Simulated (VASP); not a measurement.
# BaTiO3 (P4mm) in VASP: single point with PBE

Aim: the single point of BaTiO3 with PBE.

Program: VASP 6.6.1. These are calculated values, not measurements. Logs are shortened: lines on timing, memory, paths and dates and some standing lists are left out, and cuts for length are marked.

**1. The cell of the first run**

It takes space group P4mm (No. 99, tetragonal). Conventional cell: a = 3.985 Å, b = 3.985 Å, c = 4.202 Å, α = 90.00°, β = 90.00°, γ = 90.00°. Ba (site symmetry 4mm) has 12 O at 2.80 to 2.99 Å and 8 Ti at 3.47 to 3.56 Å within 3.7 Å. Within 2.4 Å of Ti (site symmetry 4mm) lie 6 O at 1.81 to 2.39 Å. O (site symmetry 4mm) has 2 Ti at 1.81 to 2.39 Å within 2.4 Å. O (site symmetry 2mm) has 2 Ti at 2.00 Å and 4 Ba at 2.80 to 2.99 Å and 8 O at 2.82 to 2.96 Å within 3.0 Å.

**2. Single point, PBE**

File POSCAR:

```
BaTiO3
1.0
    3.9852149847      0.0000000000      0.0000000000
    0.0000000000      3.9852149847      0.0000000000
    0.0000000000      0.0000000000      4.2022166913
Ba Ti O
1 1 3
Direct
    0.0000000000      0.0000000000     -0.0107368002
    0.5000000000      0.5000000000      0.4720555292
    0.5000000000      0.5000000000      0.0408967271
    0.5000000000      0.0000000000      0.5203922720
    0.0000000000      0.5000000000      0.5203922720
```

File INCAR.step1:

```
  ALGO = Normal
  EDIFF = 1E-6
  ENCUT = 520
  GGA = PE
  ISIF = 2
  ISMEAR = 0
  LASPH = T
  LCHARG = T
  LMAXMIX = 4
  LREAL = F
  LWAVE = F
  NBANDS = 28
  NELM = 60
  PREC = Accurate
  SIGMA = 0.05
```

File KPOINTS.step1:

```
k-points
0
Gamma
  6 6 6
```

File INCAR.step2:

```
  ALGO = Normal
  EDIFF = 1E-6
  ENCUT = 520
  GGA = PE
  ICHARG = 11
  ISIF = 2
  ISMEAR = -5
  LASPH = T
  LCHARG = F
  LMAXMIX = 4
  LORBIT = 10
  LREAL = F
  LWAVE = F
  NEDOS = 2001
  NELM = 60
  PREC = Accurate
  SIGMA = 0.05
```

File KPOINTS.step2:

```
k-points
0
Gamma
  9 9 9
```

Potentials or basis: VASP PAW PBE potentials, release 64 (Ba_sv, Ti_sv, O).

The run is started by

```sh
cat potpaw_PBE.64/Ba_sv/POTCAR potpaw_PBE.64/Ti_sv/POTCAR potpaw_PBE.64/O/POTCAR > POTCAR
cp INCAR.step1 INCAR
cp KPOINTS.step1 KPOINTS
mpirun -np 1 vasp_std > vasp.out
cp INCAR.step2 INCAR
cp KPOINTS.step2 KPOINTS
mpirun -np 1 vasp_std > vasp.out
```

OUTCAR:

```text
EDIFF = 1E-6
   ENCUT = 520
   GGA = PE
   ICHARG = 11
   ISIF = 2
   ISMEAR = -5
   LASPH = T
   LORBIT = 10
   LREAL = F
   NELM = 60
   PREC = Accurate

 ion  position               nearest neighbor table
   1  0.000  0.000  0.989-   4 2.80   5 2.80   5 2.80   4 2.80   3 2.83   3 2.83   3 2.83   3 2.83
                             4 2.99   5 2.99   5 2.99   4 2.99   2 3.47   2 3.47   2 3.47   2 3.47
   2  0.500  0.500  0.472-   3 1.81   4 2.00   5 2.00   4 2.00   5 2.00   3 2.39   1 3.47   1 3.47
                             1 3.47   1 3.47   1 3.56   1 3.56   1 3.56   1 3.56
   3  0.500  0.500  0.041-   2 1.81   2 2.39   1 2.83   1 2.83   1 2.83   1 2.83
   4  0.500  0.000  0.520-   2 2.00   2 2.00   1 2.80   1 2.80   1 2.99   1 2.99
   5  0.000  0.500  0.520-   2 2.00   2 2.00   1 2.80   1 2.80   1 2.99   1 2.99

  LATTYP: Found a simple tetragonal cell.
 ALAT       =     3.9852149847
 C/A-ratio  =     1.0544516939

  Lattice vectors:

 A1 = (   3.9852149847,   0.0000000000,   0.0000000000)
 A2 = (   0.0000000000,   3.9852149847,   0.0000000000)
 A3 = (   0.0000000000,   0.0000000000,   4.2022166913)

Analysis of symmetry for initial positions (statically):
=====================================================================
 Subroutine PRICEL returns:
 Original cell was already a primitive cell.

 Routine SETGRP: Setting up the symmetry group for a
 simple tetragonal supercell.

 Subroutine GETGRP returns: Found  8 space group operations
 (whereof  8 operations were pure point group operations)
 out of a pool of 16 trial point group operations.

The static configuration has the point symmetry C_4v.

Analysis of symmetry for dynamics (positions and initial velocities):
=====================================================================
 Subroutine PRICEL returns:
 Original cell was already a primitive cell.

 Routine SETGRP: Setting up the symmetry group for a
 simple tetragonal supercell.

 Subroutine GETGRP returns: Found  8 space group operations
 (whereof  8 operations were pure point group operations)
 out of a pool of 16 trial point group operations.

The dynamic configuration has the point symmetry C_4v.

 Subroutine INISYM returns: Found  8 space group operations
 (whereof  8 operations are pure point group operations),
 and found     1 'primitive' translations

----------------------------------------------------------------------------------------

                                     Primitive cell

  volume of cell :      66.7393

  direct lattice vectors                    reciprocal lattice vectors
     3.985214985  0.000000000  0.000000000     0.250927492  0.000000000  0.000000000
     0.000000000  3.985214985  0.000000000     0.000000000  0.250927492  0.000000000
     0.000000000  0.000000000  4.202216691     0.000000000  0.000000000  0.237969642

  length of vectors
     3.985214985  3.985214985  4.202216691     0.250927492  0.250927492  0.237969642

  position of ions in fractional coordinates (direct lattice)
     0.000000000  0.000000000  0.989263200
     0.500000000  0.500000000  0.472055529
     0.500000000  0.500000000  0.040896727
     0.500000000  0.000000000  0.520392272
     0.000000000  0.500000000  0.520392272

  ion indices of the primitive-cell ions
   primitive index   ion index
                 1           1
                 2           2
                 3           3
                 4           4
                 5           5

----------------------------------------------------------------------------------------

 KPOINTS: k-points

Automatic generation of k-mesh.
 Grid dimensions read from file:
 generate k-points for:    9    9    9

 Generating k-lattice:

  Cartesian coordinates                     Fractional coordinates (reciprocal lattice)
     0.027880832  0.000000000  0.000000000     0.111111111  0.000000000  0.000000000
     0.000000000  0.027880832  0.000000000     0.000000000  0.111111111  0.000000000
     0.000000000  0.000000000  0.026441071     0.000000000  0.000000000  0.111111111

  Length of vectors
     0.027880832  0.027880832  0.026441071

  Shift w.r.t. Gamma in fractional coordinates (k-lattice)
     0.000000000  0.000000000  0.000000000

 TETIRR: Found   1075 inequivalent tetrahedra from     4374

 Subroutine IBZKPT returns following result:
 ===========================================

 Found     75 irreducible k-points:

 Following reciprocal coordinates:
            Coordinates               Weight
  0.000000  0.000000  0.000000      1.000000
  0.111111  0.000000  0.000000      4.000000
  0.222222  0.000000  0.000000      4.000000
  0.333333  0.000000  0.000000      4.000000
  0.444444  0.000000  0.000000      4.000000
  0.111111  0.111111  0.000000      4.000000
[... 16 lines left out ...]
  0.333333  0.111111  0.111111     16.000000
  0.444444  0.111111  0.111111     16.000000
 [... further k-points ...]
   k-points           NKPTS =     75   k-points in BZ     NKDIM =     75   number of bands    NBANDS=     24
   number of dos      NEDOS =   2001   number of ions     NIONS =      5
   total plane-waves  NPLWV =  28800
   dimension x,y,z NGX =    30 NGY =   30 NGZ =   32
   dimension x,y,z NGXF=    60 NGYF=   60 NGZF=   64
   ions per type =               1   1   3
   NGX,Y,Z   is equivalent  to a cutoff of  12.51, 12.51, 12.66 a.u.
   NGXF,Y,Z  is equivalent  to a cutoff of  25.03, 25.03, 25.32 a.u.
 SYSTEM =  unknown system
   PREC   = accura    normal or accurate (medium, high low for compatibility)
   ISTART =      0    job   : 0-new  1-cont  2-samecut
   ICHARG =     11    charge: 1-file 2-atom 10-const
   ISPIN  =      1    spin polarized calculation?
   LNONCOLLINEAR =      F non collinear calculations
   LSORBIT =      F    spin-orbit coupling
   LASPH  =      T    aspherical Exc in radial PAW
   ENCUT  =  520.0 eV  38.22 Ry    6.18 a.u.   7.41  7.41  7.81*2*pi/ulx,y,z
   NELM   =     60;   NELMIN=  2; NELMDL=  0     # of ELM steps
   EDIFF  = 0.1E-05   stopping-criterion for ELM
   LREAL  =      F    real-space projection
   EDIFFG = 0.1E-04   stopping-criterion for IOM
   NSW    =      0    number of steps for IOM
   IBRION =     -1    ionic relax: 0-MD 1-quasi-New 2-CG
   NFREE  =      0    steps in history (QN), initial steepest desc. (CG)
   ISIF   =      2    stress and relaxation
   ISYM   =      2    0-nonsym 1-usesym 2-fastsym
   POTIM  = 0.5000    time-step for ionic-motion
   TEBEG  =    0.0;   TEEND  =   0.0 temperature during run
   PSTRESS=    0.0 pullay stress
   NELECT =      40.0000    total number of electrons
   NUPDOWN=      -1.0000    fix difference up-down
   EMIN   =  10.00;   EMAX   =-10.00  energy-range for DOS
   EFERMI =   0.00;   METHOD = LEGACY
   ISMEAR =    -5;   SIGMA  =   0.05  broadening in eV -4-tet -1-fermi 0-gaus
   EFERMI_NEDOS =   21; number of points for ismear=-14 and -15
   IALGO  =     38    algorithm
   IMIX   =      4    mixing-type and parameters
     AMIX     =   0.40;   BMIX     =  1.00
     AMIX_MAG =   1.60;   BMIX_MAG =  1.00
  volume/ion in A,a.u.               =      13.35        90.08
  Fermi-wavevector in a.u.,A,eV,Ry     =   1.380281  2.608353 25.921488  1.905176
  Thomas-Fermi vector in A             =   2.505173
   LORBIT       =     10    0 simple, 1 ext, 2 COOP (PROOUT), +10 PAW based schemes
   GGA     = PE    functional components
   LHFCALC =     F    Hartree Fock is set to
   AEXX    =    0.0000 exact exchange contribution
   IVDW    =     0    specifies the selected vdW correction
   LEPSILON=     F    determine dielectric tensor
   LRPA    =     F    only Hartree local field effects (RPA)
 non-spin polarized calculation
 Fermi weights with tetrahedron method with Bloechl corrections
  energy-cutoff  :      520.00
  volume of cell :       66.74
 maximum number of plane-waves:      1832
 NGX is ok and might be reduce to    30

 number of electron      39.9999983 magnetization

 Free energy of the ion-electron system (eV)
  ---------------------------------------------------
  ext. energy  EPLUGINS =         0.00000000
  ---------------------------------------------------
  free energy    TOTEN  =       -40.04032667 eV

  energy without entropy =      -40.04032667  energy(sigma->0) =      -40.04032667

 E-fermi :   3.6958     XC(G=0): -11.0227

 val. band max:        3.6788880478   @ k =   0.4444   0.4444   0.4444
 cond. band min:       5.5355276246   @ k =   0.0000   0.0000   0.0000
 fundamental gap:      1.8566395768
 Fermi energy:         3.6957854276

 k-point     1 :       0.0000    0.0000    0.0000
  band No.  band energies     occupation
      1     -52.9044      2.00000
      2     -29.2409      2.00000
      3     -29.1016      2.00000
      4     -29.1016      2.00000
      5     -21.4454      2.00000
      6     -13.2705      2.00000
[... 16 lines left out ...]
     23       6.1834      0.00000
     24       7.7511      0.00000

 k-point     2 :       0.1111    0.0000    0.0000
  band No.  band energies     occupation
      1     -52.9042      2.00000
      2     -29.2407      2.00000
      3     -29.1079      2.00000
      4     -29.1014      2.00000
      5     -21.4328      2.00000
      6     -13.2731      2.00000
[... 16 lines left out ...]
     23       6.1958      0.00000
     24       7.8944      0.00000
[... 565 lines left out ...]
     23       6.8946      0.00000
     24       8.2721      0.00000

 k-point    24 :       0.4444    0.1111    0.1111
  band No.  band energies     occupation
      1     -52.9031      2.00000
      2     -29.2418      2.00000
      3     -29.1529      2.00000
      4     -29.1057      2.00000
      5     -21.3256      2.00000
      6     -13.3544      2.00000
[... 16 lines left out ...]
     23       7.2298      0.00000
     24       8.2230      0.00000

 [... further k-points ...]

------------------------ aborting loop because EDIFF is reached ----------------------------------------

  FORCE on cell =-STRESS in cart. coord.  units (eV):
  Direction    XX          YY          ZZ          XY          YZ          ZX
  --------------------------------------------------------------------------------------
  -------------------------------------------------------------------------------------
  Total        0.6517045      0.6517045      0.6767388      0.0000000      0.0000000      0.0000000
  in kB       15.6451361     15.6451361     16.2461227      0.0000000      0.0000000      0.0000000
  external PRESSURE =      15.8454649 kB  Pullay stress =       0.0000000 kB

 VOLUME and BASIS-vectors are now :
 -----------------------------------------------------------------------------
  energy-cutoff  :      520.00
  volume of cell :       66.74
      direct lattice vectors                 reciprocal lattice vectors
     3.985214985  0.000000000  0.000000000     0.250927492  0.000000000  0.000000000
     0.000000000  3.985214985  0.000000000     0.000000000  0.250927492  0.000000000
     0.000000000  0.000000000  4.202216691     0.000000000  0.000000000  0.237969642

 POSITION                                       TOTAL-FORCE (eV/Angst)
 -----------------------------------------------------------------------------------
      0.00000      0.00000      4.15710         0.000000     -0.000000      0.048751
      1.99261      1.99261      1.98368         0.000000      0.000000      0.083156
      1.99261      1.99261      0.17186         0.000000     -0.000000     -0.082035
      1.99261      0.00000      2.18680         0.000000     -0.000000     -0.024936
      0.00000      1.99261      2.18680         0.000000     -0.000000     -0.024936
 -----------------------------------------------------------------------------------
    total drift:                                0.000000      0.000000     -0.000111

  FREE ENERGIE OF THE ION-ELECTRON SYSTEM (eV)
  ---------------------------------------------------
  free  energy   TOTEN  =       -40.0403266699 eV

  energy  without entropy=      -40.0403266699  energy(sigma->0) =      -40.04032667

 total charge

# of ion       s       p       d       tot
------------------------------------------
    1        2.006   5.646   0.308   7.959
    2        2.219   6.262   1.773  10.253
    3        1.571   3.456   0.000   5.027
    4        1.562   3.461   0.000   5.023
    5        1.562   3.461   0.000   5.023
--------------------------------------------------
tot          8.920  22.286   2.080  33.286
```

It took 2.9 min on 1 thread of Intel Xeon Platinum 8259CL at 2.50GHz (Skylake/Cascade Lake), shared host; peak memory 0.25 GiB.

Results:

```
Valence electrons inside the program's atomic spheres : Ba 7.96; Ti 10.25; O 5.03, 5.02 (each value once)
```

Caveat: spin-orbit coupling is left out, which moves the levels of the heavy elements.
